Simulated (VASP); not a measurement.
**MgAl12: single point with PBE**

MgAl12, a slab with vacuum:

```
CELL_PARAMETERS angstrom
5.71430 0.00000 0.00000
0.00000 5.71430 0.00000
0.00000 0.00000 19.67502
ATOMIC_POSITIONS crystal
Al 0.25000 0.25000 0.20330
Al 0.25000 0.75000 0.20330
Al 0.75000 0.25000 0.20330
Al 0.75000 0.75000 0.20330
Al 0.00000 0.00000 0.30928
Al 0.00000 0.50000 0.30928
Al 0.50000 0.00000 0.30928
Al 0.50000 0.50000 0.30928
Al 0.23334 0.23334 0.40427
Al 0.24451 0.73820 0.42030
Al 0.73820 0.24451 0.42030
Al 0.74502 0.74502 0.41741
Mg 0.33333 0.33333 0.53430
```

```
Program                : VASP 6.6.1
Task                   : single point
Functional             : PBE
Potentials or basis    : VASP PAW PBE potentials, release 64 (Al, Mg)
Cutoff                 : 520 eV
k mesh                 : 5 × 5 × 1
Occupations            : gaussian, width 0.1 eV
Spin                   : no spin polarisation
Dipole correction      : yes
Further INCAR settings : ALGO = Normal; EDIFF = 1e-06; NBANDS = 31
```

```
Largest force          : 0.434 eV/Å
Band gap on the k mesh : zero (bands 19 and 20 overlap by 0.85 eV)
```

Forces on the atoms (eV/Å):
```
Al  -0.017 -0.017  0.093
Al  -0.027  0.038  0.011
Al   0.038 -0.027  0.011
Al   0.043  0.043 -0.111
Al  -0.286 -0.286 -0.160
Al  -0.196  0.140  0.014
Al   0.140 -0.196  0.014
Al   0.076  0.076  0.142
Al  -0.001 -0.001 -0.002
Al   0.000  0.000 -0.002
Al   0.000  0.000 -0.002
Al  -0.002 -0.002  0.000
Mg   0.232  0.232 -0.007
```

Levels at points of the mesh, in eV from the Fermi level:
| k point | band 17 | band 18 | band 19 | band 20 | band 21 | band 22 |
| --- | --- | --- | --- | --- | --- | --- |
| (0.00, 0.00, 0.00) | -0.84 | -0.53 | -0.47 | -0.31 | -0.22 | -0.12 |

It took 11 min on 1 thread of Intel Xeon 8259CL, on a shared host, peak memory 0.61 GiB.
